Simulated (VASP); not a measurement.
Here is a VASP 6.6.1 calculation.

File INCAR:

```
SYSTEM = ZrN
ALGO = Normal
EDIFF = 1E-6
ENCUT = 600
GGA = PE
GGA_COMPAT = .False.
ISIF = 2
ISMEAR = -1
LASPH = .True.
LCHARG = .False.
LREAL = .False.
LWAVE = .False.
NBANDS = 16
NELM = 120
PREC = Accurate
SIGMA = 0.08
```

KPOINTS

```
k-points
0
Gamma
  16 16 16
  0 0 0
```

File POSCAR:

```
ZrN
1.0
    0.0000000000      2.2974165750      2.2974165750
    2.2974165750      0.0000000000      2.2974165750
    2.2974165750      2.2974165750      0.0000000000
Zr N
1 1
Direct
    0.0000000000      0.0000000000      0.0000000000
    0.5000000000      0.5000000000      0.5000000000
```

Potentials or basis: VASP PAW PBE potentials, release 64 (Zr_sv, N).

Launch:

```sh
$ cat potpaw_PBE.64/Zr_sv/POTCAR potpaw_PBE.64/N/POTCAR > POTCAR
$ mpirun -np 1 vasp_std > vasp.out
```

Q: Estimate the pressure.

A: 0.2 GPa.

Q: Estimate the band gap on the k mesh.

A: Zero (an odd number of electrons rules out a gap without spin polarisation).

Caveat: an odd number of electrons without spin polarisation forces a metal; a magnetic or distorted state may lie lower.

Timing: the PBE single point behind this (2 atoms in its input) took 33 s of wall time on one MPI rank of Intel Xeon 6975P-C (Granite Rapids). The host was shared, so the time is rough.
